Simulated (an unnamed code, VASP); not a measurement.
GaSb3 in VASP and in the unnamed code

File INCAR:

```
SYSTEM = GaSb3
PREC = Accurate
ENCUT = 520
EDIFF = 1E-7
ISMEAR = 0
SIGMA = 0.15
LREAL = .FALSE.
LASPH = .TRUE.
NELM = 100
ALGO = Normal
ISIF = 2
LWAVE = .FALSE.
LCHARG = .TRUE.
GGA = PE
IVDW = 12
LELF = .TRUE.
LVHAR = .TRUE.
NBANDS = 22
```

Contents of KPOINTS:

```
regular mesh
0
G
  10 10 10
  0 0 0
```

POSCAR

```
GaSb3
1.0
    0.0000000000      3.7940529411      3.6481278280
    3.7940529411      0.0000000000      3.6481278280
    3.7940529411      3.7940529411      0.0000000000
Ga Sb
1 3
Direct
    0.0000000000      0.0000000000      0.0000000000
    0.2685026411      0.2314973589      0.2314973589
    0.7314973589      0.7685026411      0.7685026411
    0.5000000000      0.5000000000      0.5000000000
```

Input for the unnamed code:

```yaml
crystal:
  lattice:
    - [0.0, 3.7940529411, 3.648127828]
    - [3.7940529411, 0.0, 3.648127828]
    - [3.7940529411, 3.7940529411, 0.0]
  atoms:
    - { symbol: Ga, position: [0.0, 0.0, 0.0] }
    - { symbol: Sb, position: [0.2685026411, 0.2314973589, 0.2314973589] }
    - { symbol: Sb, position: [0.7314973589, 0.7685026411, 0.7685026411] }
    - { symbol: Sb, position: [0.5, 0.5, 0.5] }
basis:
  ecutwfc: 420
kpoints:
  mp_grid: { grid: [10, 10, 10] }
hamiltonian:
  xc: pbe
  pseudopotentials: { kind: paw, paw: { folder: soft_1 } }
  dispersion: d3bj
scf:
  occupations: { method: gaussian, width: 0.15 }
output:
  forces: true
  stress: true
  eigenvalues: true
  write_density: true
  write_potential: true
  elf: true
  volumetric_format: npy
```

Change from the starting cell: mode 4 frozen in at -0.135 Å, equal normal strain along x and y +0.0400.

Alike in both runs: task single point; functional PBE; dispersion D3(BJ); k mesh 10 × 10 × 10; occupations gaussian, width 0.15 eV; no spin polarisation.

|  | VASP | unnamed code |
| --- | --- | --- |
| version | VASP 6.6.1 | unnamed code |
| potentials or method | VASP PAW PBE potentials, release 64 (Ga_d, Sb) | scalar-relativistic, plane waves, PAW |
| plane-wave cutoff (eV) | 520 | 420 |
| valence electrons in the cell | 28 | 58 |

The unnamed code gave:

```
gap on the k mesh at the Fermi level (eV)                     : none
pressure (GPa)                                                : -3.5
traceless stress, the component that is largest in VASP (GPa) : -0.70
rms of the force components (eV/Å)                            : 0.112
```

Problem. Estimate VASP's values.

Solution. gap on the k mesh at the Fermi level (eV): none; pressure (GPa): -3.5; traceless stress, the component that is largest in VASP (GPa): -0.69; rms of the force components (eV/Å): 0.112.

Atom by atom the forces differ by 0.000 eV/Å (rms over components). A gap of «none» marks a metal or a gap that the smearing closes. VASP's potentials hold 28 valence electrons a cell and the unnamed code's 58, so a difference there can come from the potentials and not from the codes.

Spin-orbit coupling is off throughout.

How long it took:

- unnamed code: 69 s of wall time on 2 threads of an Arm Neoverse N1, started by `dft run input.yaml --threads 2 --pin off --max-ram 4096MiB --backend cpu --events-out ev --progress --plain --runs-dir out`.

Each run was timed once on a host shared with other jobs, which can slow it. A time includes anything else that the run computed. The unnamed code was a development build. These times show the scale of the cost.
